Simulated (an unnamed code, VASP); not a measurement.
Ba: VASP beside the unnamed code

```
CELL_PARAMETERS angstrom
0.00000 2.79622 2.79622
2.79622 0.00000 2.79622
2.79622 2.79622 0.00000
ATOMIC_POSITIONS crystal
Ba 0.87500 0.87500 0.87500
Ba 0.12500 0.12500 0.12500
```

Change from the starting cell: volume scaled by 0.43, LAPW.

Alike in both runs: task single point; functional PBEsol; k mesh 9 × 9 × 9; occupations fermi-dirac, width 0.05 eV; no spin polarisation.

|  | VASP | unnamed code |
| --- | --- | --- |
| version | VASP 6.6.1 | unnamed code |
| potentials or method | VASP PAW PBE potentials, release 64 (Ba_sv), cutoff 520 eV | all-electron LAPW, scalar-relativistic |

The unnamed code gave:

```
pressure (GPa) : 122.2
```

Question: Estimate VASP's values.

Answer: Pressure (GPa): 148.2.

VASP's potentials were made for PBE, not for PBEsol. The pressures are high and differ by over a tenth, so treat them with care. The unnamed code ran all-electron here, and VASP with PAW potentials.

Spin-orbit coupling is off throughout. Noted on VASP's run: the cell as given lies far from equilibrium.

Run times:

- unnamed code: 29 s of wall time on 1 thread of an Arm Neoverse V1, started by `dft run input.yaml --threads 1 --pin off --max-ram 2048MiB --backend cpu --events-out ev --progress --plain --runs-dir out`.

Each time is that of a single run on a shared host, so it is rough. A time includes anything else that the run computed. The unnamed code was a development build. These times show the scale of the cost.
